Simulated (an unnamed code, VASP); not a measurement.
Two plane-wave programs on Sr4AgRu

The input INCAR:

```
ALGO = Fast
EDIFF = 1E-7
ENCUT = 520
GGA = PE
ISIF = 2
ISMEAR = 0
LASPH = True
LCHARG = False
LREAL = False
LWAVE = False
NBANDS = 42
NELM = 80
PREC = Accurate
SIGMA = 0.1
```

Contents of KPOINTS:

```
k-points
0
Gamma
  6 6 2
```

The input POSCAR:

```
Sr4AgRu
1.0
    4.9403683100      0.0000000000      0.0000000000
   -2.4701841500      4.2784844600      0.0000000000
    0.0000000000      0.0000000000      8.8986277400
Sr Ag Ru
4 1 1
Direct
    0.3333333300      0.6666666700      0.8104009200
    0.3333333300      0.6666666700      0.1895990800
    0.6666666700      0.3333333300      0.1895990800
    0.6666666700      0.3333333300      0.8104009200
    0.0000000000      0.0000000000      0.5000000000
    0.0000000000      0.0000000000      0.0000000000
```

Input for the unnamed code:

```yaml
crystal:
  lattice:
    - [4.94036831, 0.0, 0.0]
    - [-2.47018415, 4.27848446, 0.0]
    - [0.0, 0.0, 8.89862774]
  atoms:
    - { symbol: Sr, position: [0.33333333, 0.66666667, 0.81040092] }
    - { symbol: Sr, position: [0.33333333, 0.66666667, 0.18959908] }
    - { symbol: Sr, position: [0.66666667, 0.33333333, 0.18959908] }
    - { symbol: Sr, position: [0.66666667, 0.33333333, 0.81040092] }
    - { symbol: Ag, position: [0.0, 0.0, 0.5] }
    - { symbol: Ru, position: [0.0, 0.0, 0.0] }
basis:
  ecutwfc: 420
kpoints:
  mp_grid: { grid: [6, 6, 2] }
hamiltonian:
  xc: pbe
scf:
  occupations: { method: gaussian, width: 0.1 }
  lower_state_search: "off"
output:
  forces: true
  stress: true
  eigenvalues: true
```

Alike in both runs: task single point; functional PBE; k mesh 6 × 6 × 2; occupations gaussian, width 0.1 eV; no spin polarisation.

```csv
,VASP,unnamed code
version,VASP 6.6.1,unnamed code
potentials or method,"VASP PAW PBE potentials, release 64 (Sr_sv, Ag, Ru_pv)","scalar-relativistic, plane waves, PAW"
plane-wave cutoff (eV),520,420
valence electrons in the cell,65,75
```

VASP gave:

- gap on the k mesh at the Fermi level (eV): none
- pressure (GPa): 3.5
- traceless stress, the component that is largest in VASP (GPa): -7.70
- rms of the force components (eV/Å): 0.213

Q: What did the unnamed code give for the same quantities?

A: gap on the k mesh at the Fermi level (eV): none; pressure (GPa): 3.3; traceless stress, the component that is largest in VASP (GPa): -7.59; rms of the force components (eV/Å): 0.205.

Atom by atom the forces differ by 0.008 eV/Å (rms over components). A gap of «none» marks a metal or a gap that the smearing closes. With one functional, cell and mesh, what is left measures potentials, basis and numerics. VASP's potentials hold 65 valence electrons a cell and the unnamed code's 75, so a difference there can come from the potentials and not from the codes.

Cost of the runs:

|  | unnamed code | VASP |
| --- | --- | --- |
| wall time | 4.8 s | not given |
| run on | 1 thread | 1 core |
| processor | Intel Xeon 6975P-C (Granite Rapids) | Intel Xeon Platinum 8488C (Sapphire Rapids) |
| launch command | `dft run input.yaml --threads 1 --pin off --max-ram 2560MiB --backend cpu --events-out ev --progress --plain --runs-dir out` | `mpirun -np 1 vasp_std > vasp.out` |

Each run was timed once on a shared host, so it is rough. A run may also have computed things that aren't shown. The unnamed code was a development build.
